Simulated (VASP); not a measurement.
A run of VASP 6.6.1:

Contents of INCAR:

```
ALGO = Normal
EDIFF = 1E-6
ENCUT = 600
GGA = PE
GGA_COMPAT = False
ISIF = 2
ISMEAR = 0
LASPH = True
LCHARG = False
LREAL = False
LWAVE = False
NBANDS = 26
NELM = 120
PREC = Accurate
SIGMA = 0.2
```

KPOINTS

```
k-points
0
Gamma
  3 5 5
```

File POSCAR:

```
BC7
1.0
    4.9102211015      0.0000000000      0.0000000000
    0.0000000000      1.9774098716      3.2443916576
    0.0000000000     -1.9774098716      3.2443916576
B C
1 7
Direct
    0.0000000000      0.5709437728      0.5709437728
    0.5000000000      0.6350064053      0.2695152602
    0.5000000000      0.2695152602      0.6350064053
    0.2451517394      0.2251511749      0.8645771008
    0.7548482606      0.8645771008      0.2251511749
    0.2451517394      0.8645771008      0.2251511749
    0.7548482606      0.2251511749      0.8645771008
    0.5000000000      0.2472426402      0.2472426402
```

Potentials or basis: VASP PAW PBE potentials, release 64 (B, C).

Run with:

```console
$ cat potpaw_PBE.64/B/POTCAR potpaw_PBE.64/C/POTCAR > POTCAR
$ mpirun -np 1 vasp_std > vasp.out
```

Hardware: 1 thread of Intel Xeon 8481C (shared host).

Question: How long does it take, and how much memory?

Answer: Run time: 30 s on 1 thread of Intel Xeon 8481C (shared host), peak memory 0.18 GiB. Counts: scf iterations 14, k points 18.
